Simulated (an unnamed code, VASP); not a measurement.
SnO2: VASP beside the unnamed code

```
Sn O
1.0
     4.79366    0.00000    0.00000
     0.00000    4.79366    0.00000
     0.00000    0.00000    3.22979
Sn O
2 4
Direct
  0.00000 0.00000 0.00000
  0.50000 0.50000 0.50000
  0.30623 0.30623 0.00000
  0.69377 0.69377 0.00000
  0.19377 0.80623 0.50000
  0.80623 0.19377 0.50000
```

Alike in both runs: functional PBE; dispersion D3(BJ); k mesh 6 × 6 × 8; occupations gaussian, width 0.02 eV; no spin polarisation.

The unnamed code relaxed the structure, and its values are those at the end. VASP's run is a single point on that final structure, the one shown.

```csv
,VASP,unnamed code
version,VASP 6.6.1,unnamed code
potentials or method,"VASP PAW PBE potentials, release 64 (Sn_d, O)","scalar-relativistic, plane waves, PAW"
plane-wave cutoff (eV),600,420
valence electrons in the cell,52,52
```

The unnamed code gave:

```
gap on the k mesh at the Fermi level (eV) : 0.84
least direct gap on the mesh (eV)         : 0.84
pressure (GPa)                            : 0.0
rms of the force components (eV/Å)        : 0.000
```

Question: Which values does VASP return?

Answer: gap on the k mesh at the Fermi level (eV): 0.83; least direct gap on the mesh (eV): 0.83; pressure (GPa): 0.5; rms of the force components (eV/Å): 0.009.

Time and hardware:

- unnamed code: 25 s of wall time on 6 threads of an Intel Xeon at 2.5 GHz (Skylake/Cascade Lake), started by `dft run input.yaml --threads 6 --pin off --max-ram 17408MiB --backend cpu --events-out ev --progress --plain --runs-dir out`.

Each run was timed once on a shared host, so it is rough. The unnamed code's time covers its whole relaxation, of 8 steps. The unnamed code was a development build. These times show the scale of the cost.
